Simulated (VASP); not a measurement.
# SnPbO2 (P4mm) in VASP: relaxation of cell and atoms with PBE

Aim: the relaxation of cell and atoms of SnPbO2 with PBE.

Program: VASP 6.6.1. These are calculated values, not measurements. Logs are shortened: lines on timing, memory, paths and dates and some standing lists are left out, and cuts for length are marked.

## (1) The cell of the first run

It takes space group P4mm (No. 99, tetragonal). The conventional cell has a = 3.944 Å, b = 3.944 Å, c = 5.191 Å, α = 90.00°, β = 90.00°, γ = 90.00°. Within 3.0 Å of Sn (site symmetry 4mm) lie 4 O at 2.24 Å. Pb (site symmetry 4mm) has 4 O at 2.36 Å within 3.1 Å. O (site symmetry 2mm) has 2 Sn at 2.24 Å and 2 Pb at 2.36 Å and 4 O at 2.79 Å within 3.0 Å.

## (2) Relaxation of cell and atoms, PBE

Input file INCAR:

```
PREC = Accurate
ENCUT = 600
EDIFF = 1E-6
ISMEAR = 0
SIGMA = 0.02
LREAL = False
LASPH = True
NELM = 80
ALGO = Normal
ISIF = 3
LWAVE = False
LCHARG = False
GGA = PE
IBRION = 2
NSW = 100
EDIFFG = -0.01
```

Input file KPOINTS:

```
regular mesh
0
Gamma
  8 8 6
```

Input file POSCAR:

```
SnPbO2
1.0
    3.9442365448      0.0000000000      0.0000000000
    0.0000000000      3.9442365448      0.0000000000
    0.0000000000      0.0000000000      5.1908830665
Sn Pb O
1 1 2
Direct
    0.5000000000      0.5000000000      0.2157673215
    0.0000000000      0.0000000000      0.7609302578
    0.5000000000      0.0000000000      0.0116512104
    0.0000000000      0.5000000000      0.0116512104
```

Potentials or basis: VASP PAW PBE potentials, release 64 (Sn_d, Pb_d, O).

Run with:

```sh
> cat potpaw_PBE.64/Sn_d/POTCAR potpaw_PBE.64/Pb_d/POTCAR potpaw_PBE.64/O/POTCAR > POTCAR
> mpirun -np 1 vasp_std > vasp.out
```

OUTCAR:

```text
PREC = Accurate
   ENCUT = 600
   EDIFF = 1E-6
   ISMEAR = 0
   LREAL = False
   LASPH = True
   NELM = 80
   ISIF = 3
   GGA = PE
   IBRION = 2
   NSW = 100
   EDIFFG = -0.01

 ion  position               nearest neighbor table
   1  0.500  0.500  0.216-   3 2.24   4 2.24   3 2.24   4 2.24   2 3.65   2 3.65   2 3.65   2 3.65

   2  0.000  0.000  0.761-   3 2.36   4 2.36   4 2.36   3 2.36   1 3.65   1 3.65   1 3.65   1 3.65

   3  0.500  0.000  0.012-   1 2.24   1 2.24   2 2.36   2 2.36
   4  0.000  0.500  0.012-   1 2.24   1 2.24   2 2.36   2 2.36

  LATTYP: Found a simple tetragonal cell.
 ALAT       =     3.9442365448
 C/A-ratio  =     1.3160678898

  Lattice vectors:

 A1 = (   3.9442365448,   0.0000000000,   0.0000000000)
 A2 = (   0.0000000000,   3.9442365448,   0.0000000000)
 A3 = (   0.0000000000,   0.0000000000,   5.1908830665)

Analysis of symmetry for initial positions (statically):
=====================================================================
 Subroutine PRICEL returns:
 Original cell was already a primitive cell.

 Routine SETGRP: Setting up the symmetry group for a
 simple tetragonal supercell.

 Subroutine GETGRP returns: Found  8 space group operations
 (whereof  8 operations were pure point group operations)
 out of a pool of 16 trial point group operations.

The static configuration has the point symmetry C_4v.

Analysis of symmetry for dynamics (positions and initial velocities):
=====================================================================
 Subroutine PRICEL returns:
 Original cell was already a primitive cell.

 Routine SETGRP: Setting up the symmetry group for a
 simple tetragonal supercell.

 Subroutine GETGRP returns: Found  8 space group operations
 (whereof  8 operations were pure point group operations)
 out of a pool of 16 trial point group operations.

The dynamic configuration has the point symmetry C_4v.

 Subroutine INISYM returns: Found  8 space group operations
 (whereof  8 operations are pure point group operations),
 and found     1 'primitive' translations

----------------------------------------------------------------------------------------

                                     Primitive cell

  volume of cell :      80.7546

  direct lattice vectors                    reciprocal lattice vectors
     3.944236545  0.000000000  0.000000000     0.253534490  0.000000000  0.000000000
     0.000000000  3.944236545  0.000000000     0.000000000  0.253534490  0.000000000
     0.000000000  0.000000000  5.190883066     0.000000000  0.000000000  0.192645449

  length of vectors
     3.944236545  3.944236545  5.190883066     0.253534490  0.253534490  0.192645449

  position of ions in fractional coordinates (direct lattice)
     0.500000000  0.500000000  0.215767322
     0.000000000  0.000000000  0.760930258
     0.500000000  0.000000000  0.011651210
     0.000000000  0.500000000  0.011651210

  ion indices of the primitive-cell ions
   primitive index   ion index
                 1           1
                 2           2
                 3           3
                 4           4

----------------------------------------------------------------------------------------

 KPOINTS: regular mesh

Automatic generation of k-mesh.
 Grid dimensions read from file:
 generate k-points for:    8    8    6

 Generating k-lattice:

  Cartesian coordinates                     Fractional coordinates (reciprocal lattice)
     0.031691811  0.000000000  0.000000000     0.125000000  0.000000000  0.000000000
     0.000000000  0.031691811  0.000000000     0.000000000  0.125000000  0.000000000
     0.000000000  0.000000000  0.032107575     0.000000000  0.000000000  0.166666667

  Length of vectors
     0.031691811  0.031691811  0.032107575

  Shift w.r.t. Gamma in fractional coordinates (k-lattice)
     0.000000000  0.000000000  0.000000000

 Subroutine IBZKPT returns following result:
 ===========================================

 Found     60 irreducible k-points:

 Following reciprocal coordinates:
            Coordinates               Weight
  0.000000  0.000000  0.000000      1.000000
  0.125000  0.000000  0.000000      4.000000
  0.250000  0.000000  0.000000      4.000000
  0.375000  0.000000  0.000000      4.000000
  0.500000  0.000000  0.000000      2.000000
  0.125000  0.125000  0.000000      4.000000
[... 16 lines left out ...]
  0.375000  0.125000  0.166667     16.000000
  0.500000  0.125000  0.166667      8.000000
 [... further k-points ...]
   k-points           NKPTS =     60   k-points in BZ     NKDIM =     60   number of bands    NBANDS=     24
   number of dos      NEDOS =    301   number of ions     NIONS =      4
   total plane-waves  NPLWV =  43008
   dimension x,y,z NGX =    32 NGY =   32 NGZ =   42
   dimension x,y,z NGXF=    64 NGYF=   64 NGZF=   84
   ions per type =               1   1   2
   NGX,Y,Z   is equivalent  to a cutoff of  13.49, 13.49, 13.45 a.u.
   NGXF,Y,Z  is equivalent  to a cutoff of  26.98, 26.98, 26.90 a.u.
 SYSTEM =  unknown system
   PREC   = accura    normal or accurate (medium, high low for compatibility)
   ISTART =      0    job   : 0-new  1-cont  2-samecut
   ICHARG =      2    charge: 1-file 2-atom 10-const
   ISPIN  =      1    spin polarized calculation?
   LNONCOLLINEAR =      F non collinear calculations
   LSORBIT =      F    spin-orbit coupling
   LASPH  =      T    aspherical Exc in radial PAW
   ENCUT  =  600.0 eV  44.10 Ry    6.64 a.u.   7.88  7.88 10.37*2*pi/ulx,y,z
   NELM   =     80;   NELMIN=  2; NELMDL= -5     # of ELM steps
   EDIFF  = 0.1E-05   stopping-criterion for ELM
   LREAL  =      F    real-space projection
   EDIFFG = -.1E-01   stopping-criterion for IOM
   NSW    =    100    number of steps for IOM
   IBRION =      2    ionic relax: 0-MD 1-quasi-New 2-CG
   NFREE  =      1    steps in history (QN), initial steepest desc. (CG)
   ISIF   =      3    stress and relaxation
   ISYM   =      2    0-nonsym 1-usesym 2-fastsym
   POTIM  = 0.5000    time-step for ionic-motion
   TEBEG  =    0.0;   TEEND  =   0.0 temperature during run
   PSTRESS=    0.0 pullay stress
   NELECT =      40.0000    total number of electrons
   NUPDOWN=      -1.0000    fix difference up-down
   EMIN   =  10.00;   EMAX   =-10.00  energy-range for DOS
   EFERMI =   0.00;   METHOD = LEGACY
   ISMEAR =     0;   SIGMA  =   0.02  broadening in eV -4-tet -1-fermi 0-gaus
   EFERMI_NEDOS =   21; number of points for ismear=-14 and -15
   IALGO  =     38    algorithm
   IMIX   =      4    mixing-type and parameters
     AMIX     =   0.40;   BMIX     =  1.00
     AMIX_MAG =   1.60;   BMIX_MAG =  1.00
  volume/ion in A,a.u.               =      20.19       136.24
  Fermi-wavevector in a.u.,A,eV,Ry     =   1.295306  2.447774 22.828102  1.677818
  Thomas-Fermi vector in A             =   2.426834
   LORBIT       =      0    0 simple, 1 ext, 2 COOP (PROOUT), +10 PAW based schemes
   GGA     = PE    functional components
   LHFCALC =     F    Hartree Fock is set to
   AEXX    =    0.0000 exact exchange contribution
   IVDW    =     0    specifies the selected vdW correction
   LEPSILON=     F    determine dielectric tensor
   LRPA    =     F    only Hartree local field effects (RPA)
 conjugate gradient relaxation of ions
 non-spin polarized calculation
 Gauss-broadening in eV      SIGMA  =   0.02
  energy-cutoff  :      600.00
  volume of cell :       80.75
 maximum number of plane-waves:      2718
 NGX is ok and might be reduce to    32

--------------------------------------- Ionic step        1  -------------------------------------------

 number of electron      39.9999976 magnetization

 Free energy of the ion-electron system (eV)
  ---------------------------------------------------
  ext. energy  EPLUGINS =         0.00000000
  ---------------------------------------------------
  free energy    TOTEN  =       -22.16790171 eV

  energy without entropy =      -22.16790171  energy(sigma->0) =      -22.16790171

------------------------ aborting loop because EDIFF is reached ----------------------------------------

  FORCE on cell =-STRESS in cart. coord.  units (eV):
  Direction    XX          YY          ZZ          XY          YZ          ZX
  --------------------------------------------------------------------------------------
  -------------------------------------------------------------------------------------
  Total        0.1025439      0.1025439      0.1449443      0.0000000      0.0000000      0.0000000
  in kB        2.0344800      2.0344800      2.8757073      0.0000000      0.0000000      0.0000000
  external PRESSURE =       2.3148891 kB  Pullay stress =       0.0000000 kB
[... 61 lines left out ...]
  energy  without entropy=      -22.1679621203  energy(sigma->0) =      -22.16796212

--------------------------------------- Ionic step        3  -------------------------------------------

 number of electron      39.9999977 magnetization

 Free energy of the ion-electron system (eV)
  ---------------------------------------------------
  ext. energy  EPLUGINS =         0.00000000
  ---------------------------------------------------
  free energy    TOTEN  =       -22.16814062 eV

  energy without entropy =      -22.16814062  energy(sigma->0) =      -22.16814062

 E-fermi :   5.2681     XC(G=0):  -9.6048

 val. band max:        5.1353965468   @ k =   0.1250   0.0000   0.0000
 cond. band min:       6.1766123086   @ k =   0.5000   0.5000   0.0000
 fundamental gap:      1.0412157618
 Fermi energy:         5.2681383783

 k-point     1 :       0.0000    0.0000    0.0000
  band No.  band energies     occupation
      1     -15.8903      2.00000
      2     -15.6488      2.00000
      3     -15.6488      2.00000
      4     -15.6484      2.00000
      5     -15.6207      2.00000
      6     -13.6198      2.00000
[... 637 lines left out ...]
     23      10.5324      0.00000
     24      10.6128      0.00000

 [... further k-points ...]
[... 5 lines left out ...]
  --------------------------------------------------------------------------------------
  -------------------------------------------------------------------------------------
  Total       -0.0280384     -0.0280384      0.0047135      0.0000000      0.0000000      0.0000000
  in kB       -0.5550215     -0.5550215      0.0933046      0.0000000      0.0000000      0.0000000
  external PRESSURE =      -0.3389128 kB  Pullay stress =       0.0000000 kB
[... 19 lines left out ...]
  FREE ENERGIE OF THE ION-ELECTRON SYSTEM (eV)
  ---------------------------------------------------
  free  energy   TOTEN  =       -22.1681406191 eV

  energy  without entropy=      -22.1681406191  energy(sigma->0) =      -22.16814062

 reached required accuracy - stopping structural energy minimisation
```

It took 4.7 min on 1 thread of Intel Xeon (Emerald Rapids), shared host; peak memory 0.32 GiB.

Results:

```
Free energy                           : -22.1681 eV
Relaxed volume                        : 20.23 Å³/atom
Relaxed cell                          : a = 3.947 Å, b = 3.947 Å, c = 5.196 Å, α = 90.00°, β = 90.00°, γ = 90.00°
Space group after relaxing (to 0.1 Å) : P4mm (No. 99)
Energy gained by relaxing             : 0.1 meV/atom
Ionic steps                           : 3
Pressure after relaxing               : 0.0 GPa
Largest force after relaxing          : 0.009 eV/Å
Band gap on the k mesh                : 1.04 eV (least direct gap 2.07 eV)
```

Forces in eV/Å, atoms in the order of the input:
```
Sn   0.000  0.000  0.004
Pb   0.000  0.000 -0.009
O    0.000  0.000  0.003
O    0.000  0.000  0.003
```

Step by step:
```
step  energy change (eV)  largest force (eV/Å)  pressure (GPa)  volume (Å³)
   1              0.0000                0.0680            0.23        80.75
   2             -0.0001                0.0442           -0.24        81.10
   3             -0.0002                0.0089           -0.03        80.94
```

Final structure:
```xyz
4
Lattice="3.9469 0.0000 0.0000 0.0000 3.9469 0.0000 0.0000 0.0000 5.1958" Properties=species:S:1:pos:R:3 pbc="T T T"
Sn    1.9734    1.9734    1.1226
Pb    0.0000    3.9469    3.9518
O     1.9734    0.0000    0.0607
O     0.0000    1.9734    0.0607
```

Caveat: spin-orbit coupling is left out, which moves the levels of the heavy elements. A k mesh can miss the band edges.
